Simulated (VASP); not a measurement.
Here is a VASP 6.6.1 calculation.

The input INCAR:

```
SYSTEM = C
PREC = Accurate
ENCUT = 520
EDIFF = 1E-6
ISMEAR = -1
SIGMA = 0.05
LREAL = .False.
LASPH = .True.
NELM = 80
ALGO = Normal
ISIF = 2
LWAVE = .False.
LCHARG = .True.
GGA = PE
LELF = .True.
LVHAR = .True.
NBANDS = 11
```

Contents of KPOINTS:

```
Automatic mesh
0
Gamma
  13 13 13
  0 0 0
```

POSCAR

```
C
1.0
    0.0000000000      1.7857835700      1.7857835700
    1.7857835700      0.0000000000      1.7857835700
    1.7857835700      1.7857835700      0.0000000000
C
2
Direct
    0.0000000000      0.0000000000      0.0000000000
    0.2500000000      0.2500000000      0.2500000000
```

Potentials or basis: VASP PAW PBE potentials, release 64 (C).

The run is started by

```console
$ cat potpaw_PBE.64/C/POTCAR > POTCAR
$ mpirun -np 1 vasp_std > vasp.out
```

Problem. Estimate the band gap on the k mesh.

Solution. 4.13 eV, indirect (least direct gap 5.58 eV).

Problem. What does it give for the pressure?

Solution. 0.7 GPa.

A k mesh can miss the band edges. A hybrid or GW would open this gap; PBE tends to underestimate it.

Cost: the PBE single point behind this (2 atoms in its input) needed 6.8 s of wall time on one MPI rank of Intel Xeon Platinum 8559C (Emerald Rapids). The host was shared, so the time is rough.
